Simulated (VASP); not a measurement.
# Se (R-3) in VASP: further runs

Runs on Se. Level: PBEsol. Tasks: single point.

Program: VASP 6.6.1. These are calculated values, not measurements. Logs are shortened: lines on timing, memory, paths and dates and some standing lists are left out, and cuts for length are marked.

### Step 1. The cell of the first run

It takes space group R-3 (No. 148, trigonal). The conventional cell has a = 11.249 Å, b = 11.249 Å, c = 4.466 Å, α = 90.00°, β = 90.00°, γ = 120.00°. Within 3.1 Å of Se (site symmetry 1) lie 2 Se at 2.37 Å.

### Step 2. Single point, PBEsol

File INCAR:

```
SYSTEM = Se
ALGO = Normal
EDIFF = 1E-6
ENCUT = 500
GGA = PS
GGA_COMPAT = .FALSE.
ISIF = 2
ISMEAR = 1
LASPH = .TRUE.
LCHARG = .FALSE.
LREAL = .FALSE.
LWAVE = .FALSE.
NBANDS = 27
NELM = 120
PREC = Accurate
SIGMA = 0.5
```

File KPOINTS:

```
k-points
0
G
  4 4 4
  0 0 0
```

File POSCAR:

```
Se
1.0
    5.6247499422      3.2474508932      1.4885349391
   -5.6247499422      3.2474508932      1.4885349391
    0.0000000000     -6.4949017865      1.4885349391
Se
6
Direct
    0.8392979907      0.7150361889      0.0841377999
    0.7150361889      0.0841377999      0.8392979907
    0.0841377999      0.8392979907      0.7150361889
    0.1607020093      0.2849638111      0.9158622001
    0.2849638111      0.9158622001      0.1607020093
    0.9158622001      0.1607020093      0.2849638111
```

Potentials or basis: VASP PAW PBE potentials, release 64 (Se).

On the command line:

```console
$ cat potpaw_PBE.64/Se/POTCAR > POTCAR
$ mpirun -np 1 vasp_std > vasp.out
```

OUTCAR:

```text
SYSTEM = Se
   EDIFF = 1E-6
   ENCUT = 500
   GGA = PS
   ISIF = 2
   ISMEAR = 1
   LASPH = .TRUE.
   LREAL = .FALSE.
   NELM = 120
   PREC = Accurate

 ion  position               nearest neighbor table
   1  0.839  0.715  0.084-   5 2.37   6 2.37
   2  0.715  0.084  0.839-   4 2.37   6 2.37
   3  0.084  0.839  0.715-   4 2.37   5 2.37
   4  0.161  0.285  0.916-   2 2.37   3 2.37
   5  0.285  0.916  0.161-   1 2.37   3 2.37
   6  0.916  0.161  0.285-   1 2.37   2 2.37

  LATTYP: Found a trigonal (rhomboedric) cell.
 ALAT       =     6.6632938912
 COS(alpha) =    -0.4251431777

  Lattice vectors:

 A1 = (   5.6247499422,   3.2474508932,   1.4885349391)
 A2 = (  -5.6247499422,   3.2474508932,   1.4885349391)
 A3 = (   0.0000000000,  -6.4949017865,   1.4885349391)

Analysis of symmetry for initial positions (statically):
=====================================================================
 Subroutine PRICEL returns:
 Original cell was already a primitive cell.

 Routine SETGRP: Setting up the symmetry group for a
 trigonal (rhombohedral) supercell.

 Subroutine GETGRP returns: Found  6 space group operations
 (whereof  6 operations were pure point group operations)
 out of a pool of 12 trial point group operations.

The static configuration has the point symmetry S_6 .

Analysis of symmetry for dynamics (positions and initial velocities):
=====================================================================
 Subroutine PRICEL returns:
 Original cell was already a primitive cell.

 Routine SETGRP: Setting up the symmetry group for a
 trigonal (rhombohedral) supercell.

 Subroutine GETGRP returns: Found  6 space group operations
 (whereof  6 operations were pure point group operations)
 out of a pool of 12 trial point group operations.

The dynamic configuration has the point symmetry S_6 .

 Subroutine INISYM returns: Found  6 space group operations
 (whereof  6 operations are pure point group operations),
 and found     1 'primitive' translations

----------------------------------------------------------------------------------------

                                     Primitive cell

  volume of cell :     163.1384

  direct lattice vectors                    reciprocal lattice vectors
     5.624749942  3.247450893  1.488534939     0.088892841  0.051322305  0.223933832
    -5.624749942  3.247450893  1.488534939    -0.088892841  0.051322305  0.223933832
     0.000000000 -6.494901786  1.488534939     0.000000000 -0.102644611  0.223933832

  length of vectors
     6.663293891  6.663293891  6.663293891     0.246337730  0.246337730  0.246337730

  position of ions in fractional coordinates (direct lattice)
     0.839297991  0.715036189  0.084137800
     0.715036189  0.084137800  0.839297991
     0.084137800  0.839297991  0.715036189
     0.160702009  0.284963811  0.915862200
     0.284963811  0.915862200  0.160702009
     0.915862200  0.160702009  0.284963811

  ion indices of the primitive-cell ions
   primitive index   ion index
                 1           1
                 2           2
                 3           3
                 4           4
                 5           5
                 6           6

----------------------------------------------------------------------------------------

 KPOINTS: k-points

Automatic generation of k-mesh.
 Grid dimensions read from file:
 generate k-points for:    4    4    4

 Generating k-lattice:

  Cartesian coordinates                     Fractional coordinates (reciprocal lattice)
     0.022223210  0.012830576  0.055983458     0.250000000 -0.000000000  0.000000000
    -0.022223210  0.012830576  0.055983458    -0.000000000  0.250000000  0.000000000
     0.000000000 -0.025661153  0.055983458     0.000000000  0.000000000  0.250000000

  Length of vectors
     0.061584433  0.061584433  0.061584433

  Shift w.r.t. Gamma in fractional coordinates (k-lattice)
     0.000000000  0.000000000  0.000000000

 Subroutine IBZKPT returns following result:
 ===========================================

 Found     14 irreducible k-points:

 Following reciprocal coordinates:
            Coordinates               Weight
  0.000000  0.000000  0.000000      1.000000
  0.250000 -0.000000 -0.000000      6.000000
  0.500000 -0.000000 -0.000000      3.000000
  0.250000  0.250000 -0.000000      6.000000
  0.500000  0.250000  0.000000      6.000000
  0.500000 -0.000000 -0.250000      6.000000
 -0.250000  0.250000  0.000000      6.000000
  0.500000  0.500000 -0.000000      3.000000
  0.250000  0.250000  0.250000      2.000000
  0.500000  0.250000  0.250000      6.000000
 -0.250000  0.250000  0.250000      6.000000
  0.500000  0.500000  0.250000      6.000000
 -0.250000  0.500000  0.250000      6.000000
  0.500000  0.500000  0.500000      1.000000
   k-points           NKPTS =     14   k-points in BZ     NKDIM =     14   number of bands    NBANDS=     27
   number of dos      NEDOS =    301   number of ions     NIONS =      6
   total plane-waves  NPLWV = 125000
   dimension x,y,z NGX =    50 NGY =   50 NGZ =   50
   dimension x,y,z NGXF=   100 NGYF=  100 NGZF=  100
   ions per type =               6
   NGX,Y,Z   is equivalent  to a cutoff of  12.47, 12.47, 12.47 a.u.
   NGXF,Y,Z  is equivalent  to a cutoff of  24.95, 24.95, 24.95 a.u.
 SYSTEM =  Se
   PREC   = accura    normal or accurate (medium, high low for compatibility)
   ISTART =      0    job   : 0-new  1-cont  2-samecut
   ICHARG =      2    charge: 1-file 2-atom 10-const
   ISPIN  =      1    spin polarized calculation?
   LNONCOLLINEAR =      F non collinear calculations
   LSORBIT =      F    spin-orbit coupling
   LASPH  =      T    aspherical Exc in radial PAW
   ENCUT  =  500.0 eV  36.75 Ry    6.06 a.u.  12.15 12.15 12.15*2*pi/ulx,y,z
   NELM   =    120;   NELMIN=  2; NELMDL= -5     # of ELM steps
   EDIFF  = 0.1E-05   stopping-criterion for ELM
   LREAL  =      F    real-space projection
   EDIFFG = 0.1E-04   stopping-criterion for IOM
   NSW    =      0    number of steps for IOM
   IBRION =     -1    ionic relax: 0-MD 1-quasi-New 2-CG
   NFREE  =      0    steps in history (QN), initial steepest desc. (CG)
   ISIF   =      2    stress and relaxation
   ISYM   =      2    0-nonsym 1-usesym 2-fastsym
   POTIM  = 0.5000    time-step for ionic-motion
   TEBEG  =    0.0;   TEEND  =   0.0 temperature during run
   PSTRESS=    0.0 pullay stress
   NELECT =      36.0000    total number of electrons
   NUPDOWN=      -1.0000    fix difference up-down
   EMIN   =  10.00;   EMAX   =-10.00  energy-range for DOS
   EFERMI =   0.00;   METHOD = LEGACY
   ISMEAR =     1;   SIGMA  =   0.50  broadening in eV -4-tet -1-fermi 0-gaus
   EFERMI_NEDOS =   21; number of points for ismear=-14 and -15
   IALGO  =     38    algorithm
   IMIX   =      4    mixing-type and parameters
     AMIX     =   0.40;   BMIX     =  1.00
     AMIX_MAG =   1.60;   BMIX_MAG =  1.00
  volume/ion in A,a.u.               =      27.19       183.49
  Fermi-wavevector in a.u.,A,eV,Ry     =   0.989290  1.869487 13.315951  0.978695
  Thomas-Fermi vector in A             =   2.120878
   LORBIT       =      0    0 simple, 1 ext, 2 COOP (PROOUT), +10 PAW based schemes
   GGA     = PS    functional components
   LHFCALC =     F    Hartree Fock is set to
   AEXX    =    0.0000 exact exchange contribution
   IVDW    =     0    specifies the selected vdW correction
   LEPSILON=     F    determine dielectric tensor
   LRPA    =     F    only Hartree local field effects (RPA)
 non-spin polarized calculation
 Methfessel and Paxton  Order N= 1 SIGMA  =   0.50
  energy-cutoff  :      500.00
  volume of cell :      163.14
 maximum number of plane-waves:      4157
 NGX is ok and might be reduce to    50

 number of electron      36.0000001 magnetization

 Free energy of the ion-electron system (eV)
  ---------------------------------------------------
  ext. energy  EPLUGINS =         0.00000000
  ---------------------------------------------------
  free energy    TOTEN  =       -22.75281315 eV

  energy without entropy =      -22.83694946  energy(sigma->0) =      -22.78085859

 E-fermi :   2.3759     XC(G=0):  -9.0476

 val. band max:        2.2786423321   @ k =   0.5000   0.5000   0.5000
 cond. band min:       3.5131697199   @ k =  -0.2500   0.2500   0.2500
 fundamental gap:      1.2345273878
 Fermi energy:         2.3758887812

 k-point     1 :       0.0000    0.0000    0.0000
  band No.  band energies     occupation
      1     -13.4152      2.00000
      2     -11.6269      2.00000
      3     -11.6269      2.00000
      4      -9.4798      2.00000
      5      -9.4798      2.00000
      6      -7.9523      2.00000
[... 19 lines left out ...]
     26       8.6309     -0.00000
     27       8.6309     -0.00000

 k-point     2 :       0.2500   -0.0000   -0.0000
  band No.  band energies     occupation
      1     -13.2497      2.00000
      2     -11.7616      2.00000
      3     -11.6475      2.00000
      4      -9.5155      2.00000
      5      -9.2804      2.00000
      6      -7.9840      2.00000
[... 19 lines left out ...]
     26       8.7878     -0.00000
     27       9.3296     -0.00000

 k-point     3 :       0.5000   -0.0000   -0.0000
  band No.  band energies     occupation
      1     -13.0439      2.00000
      2     -11.9226      2.00000
      3     -11.6700      2.00000
      4      -9.5436      2.00000
      5      -9.0706      2.00000
      6      -8.0792      2.00000
[... 294 lines left out ...]
      1     -12.9551      2.00000
      2     -11.9250      2.00000
      3     -11.7862      2.00000
      4      -9.5617      2.00000
      5      -9.3843      2.00000
      6      -7.6036      2.00000
[... 19 lines left out ...]
     26       9.5518     -0.00000
     27      10.0285     -0.00000

 k-point    14 :       0.5000    0.5000    0.5000
  band No.  band energies     occupation
      1     -12.8434      2.00000
      2     -11.9276      2.00000
      3     -11.9276      2.00000
      4      -9.5788      2.00000
      5      -9.5788      2.00000
      6      -7.2321      2.00000
[... 19 lines left out ...]
     26       9.0957     -0.00000
     27       9.9035     -0.00000

------------------------ aborting loop because EDIFF is reached ----------------------------------------

  FORCE on cell =-STRESS in cart. coord.  units (eV):
  Direction    XX          YY          ZZ          XY          YZ          ZX
  --------------------------------------------------------------------------------------
  -------------------------------------------------------------------------------------
  Total       -0.2410476     -0.2410476     -0.1304290     -0.0000007      0.0000000     -0.0000000
  in kB       -2.3673215     -2.3673215     -1.2809398     -0.0000068      0.0000000     -0.0000000
  external PRESSURE =      -2.0051943 kB  Pullay stress =       0.0000000 kB

 VOLUME and BASIS-vectors are now :
 -----------------------------------------------------------------------------
  energy-cutoff  :      500.00
  volume of cell :      163.14
      direct lattice vectors                 reciprocal lattice vectors
     5.624749942  3.247450893  1.488534939     0.088892841  0.051322305  0.223933832
    -5.624749942  3.247450893  1.488534939    -0.088892841  0.051322305  0.223933832
     0.000000000 -6.494901786  1.488534939     0.000000000 -0.102644611  0.223933832

 POSITION                                       TOTAL-FORCE (eV/Angst)
 -----------------------------------------------------------------------------------
      0.69894      4.50116      2.43892         0.103303     -0.214001     -0.095456
      3.54865     -2.85588      2.43892        -0.236982      0.017538     -0.095456
     -4.24759     -1.64528      2.43892         0.133679      0.196463     -0.095456
     -0.69894     -4.50116      2.02668        -0.103303      0.214001      0.095456
     -3.54865      2.85588      2.02668         0.236982     -0.017538      0.095456
      4.24759      1.64528      2.02668        -0.133679     -0.196463      0.095456
 -----------------------------------------------------------------------------------
    total drift:                               -0.000000      0.000000      0.000000

  FREE ENERGIE OF THE ION-ELECTRON SYSTEM (eV)
  ---------------------------------------------------
  free  energy   TOTEN  =       -22.7528131484 eV

  energy  without entropy=      -22.8369494597  energy(sigma->0) =      -22.78085859
```

Wall time 72 s (1 thread of Intel Xeon 8481C, shared host); peak memory 0.33 GiB.

What came out:

```
Free energy            : -22.7528 eV
Pressure               : -0.2 GPa
Largest force          : 0.256 eV/Å
Band gap on the k mesh : 1.23 eV (least direct gap 1.49 eV)
```

Forces in eV/Å, atoms in the order of the input:
```
Se   0.103 -0.214 -0.095
Se  -0.237  0.018 -0.095
Se   0.134  0.196 -0.095
Se  -0.103  0.214  0.095
Se   0.237 -0.018  0.095
Se  -0.134 -0.196  0.095
```

Levels at points of the mesh, in eV from the valence-band top:
| k point | band 15 | band 16 | band 17 | band 18 | band 19 | band 20 | band 21 | band 22 |
| --- | --- | --- | --- | --- | --- | --- | --- | --- |
| (0.00, 0.00, 0.00) | -0.74 | -0.74 | -0.59 | -0.59 | 1.80 | 1.80 | 2.52 | 2.84 |
| (0.50, 0.00, 0.00) | -1.32 | -0.83 | -0.28 | -0.22 | 1.69 | 1.85 | 2.62 | 2.93 |
| (0.50, 0.50, 0.00) | -1.41 | -1.17 | -0.85 | -0.26 | 1.44 | 1.68 | 2.25 | 3.00 |
| (0.50, 0.50, 0.50) | -1.40 | -1.35 | -1.35 | 0.00 | 1.49 | 1.49 | 1.80 | 3.59 |

Caveat: this functional lacks dispersion, which holds the molecules together, so the pressure and a relaxed volume are unreliable; the PAW data sets were made with another functional, which shifts forces and pressure a little.

### Step 3. Single point, PBEsol

File INCAR:

```
  PREC = Accurate
  ENCUT = 500
  EDIFF = 1E-6
  ISMEAR = 0
  SIGMA = 0.01
  LREAL = F
  LASPH = T
  NELM = 120
  ALGO = Normal
  ISIF = 2
  LWAVE = F
  LCHARG = F
  GGA = PS
  NBANDS = 27
  GGA_COMPAT = F
```

File KPOINTS:

```
regular mesh
0
Gamma
  4 4 4
```

POSCAR is that of step 2.

Potentials or basis: VASP PAW PBE potentials, release 64 (Se).

On the command line:

```console
$ cat potpaw_PBE.64/Se/POTCAR > POTCAR
$ mpirun -np 1 vasp_std > vasp.out
```

It took 82 s on 1 thread of Intel Xeon 8481C, shared host; peak memory 0.33 GiB.

It converged, with:

- Free energy: -22.7861 eV
- Pressure: -0.1 GPa
- Largest force: 0.269 eV/Å
- Band gap on the k mesh: 1.23 eV (least direct gap 1.49 eV)

Forces on the atoms (eV/Å):
```
Se   0.107 -0.213 -0.125
Se  -0.238  0.014 -0.125
Se   0.131  0.199 -0.125
Se  -0.107  0.213  0.125
Se   0.238 -0.014  0.125
Se  -0.131 -0.199  0.125
```

Stress tensor (GPa, compression positive):
```
-0.25  0.00  0.00
 0.00 -0.25  0.00
 0.00  0.00  0.07
```

Levels at points of the mesh, in eV from the valence-band top:
| k point | band 16 | band 17 | band 18 | band 19 | band 20 | band 21 |
| --- | --- | --- | --- | --- | --- | --- |
| (0.00, 0.00, 0.00) | -0.74 | -0.59 | -0.59 | 1.80 | 1.80 | 2.51 |
| (0.50, 0.00, 0.00) | -0.84 | -0.28 | -0.22 | 1.69 | 1.85 | 2.62 |
| (0.50, 0.50, 0.00) | -1.18 | -0.85 | -0.26 | 1.43 | 1.67 | 2.25 |
| (0.50, 0.50, 0.50) | -1.35 | -1.35 | 0.00 | 1.49 | 1.49 | 1.80 |

Caveat: this functional lacks dispersion, which holds the molecules together, so the pressure and a relaxed volume are unreliable; the PAW data sets were made with another functional, which shifts forces and pressure a little. A k mesh can miss the band edges.

### Step 4. Single point, PBEsol

File INCAR:

```
SYSTEM = Se
ALGO = Normal
EDIFF = 1E-6
ENCUT = 500
GGA = PS
GGA_COMPAT = .False.
ISIF = 2
ISMEAR = 0
LASPH = .True.
LCHARG = .False.
LREAL = .False.
LWAVE = .False.
NBANDS = 27
NELM = 120
PREC = Accurate
SIGMA = 0.01
```

File KPOINTS:

```
k-points
0
Gamma
  4 4 4
  0 0 0
```

POSCAR is that of step 3.

On the command line:

```console
$ cat potpaw_PBE.64/Se/POTCAR > POTCAR
$ mpirun -np 1 vasp_std > vasp.out
```

It took 71 s on 1 thread of Intel Xeon 8481C, shared host; peak memory 0.33 GiB.

The run converged. Its results:

| Property | Result |
| --- | --- |
| Free energy | -22.7861 eV |
| Pressure | -0.1 GPa |
| Largest force | 0.269 eV/Å |
| Band gap on the k mesh | 1.23 eV (least direct gap 1.49 eV) |

Forces on the atoms (eV/Å):
```
Se   0.107 -0.213 -0.125
Se  -0.238  0.014 -0.125
Se   0.131  0.199 -0.125
Se  -0.107  0.213  0.125
Se   0.238 -0.014  0.125
Se  -0.131 -0.199  0.125
```

Stress tensor (GPa, compression positive):
```
-0.25  0.00  0.00
 0.00 -0.25  0.00
 0.00  0.00  0.07
```

Levels at points of the mesh, in eV from the valence-band top:
| k point | band 15 | band 16 | band 17 | band 18 | band 19 | band 20 | band 21 | band 22 |
| --- | --- | --- | --- | --- | --- | --- | --- | --- |
| (0.00, 0.00, 0.00) | -0.74 | -0.74 | -0.59 | -0.59 | 1.80 | 1.80 | 2.51 | 2.84 |
| (0.50, 0.00, 0.00) | -1.32 | -0.84 | -0.28 | -0.22 | 1.69 | 1.85 | 2.62 | 2.92 |
| (0.50, 0.50, 0.00) | -1.41 | -1.18 | -0.85 | -0.26 | 1.43 | 1.67 | 2.25 | 3.00 |
| (0.50, 0.50, 0.50) | -1.40 | -1.35 | -1.35 | 0.00 | 1.49 | 1.49 | 1.80 | 3.59 |

Caveat: this functional lacks dispersion, which holds the molecules together, so the pressure and a relaxed volume are unreliable; the PAW data sets were made with another functional, which shifts forces and pressure a little.
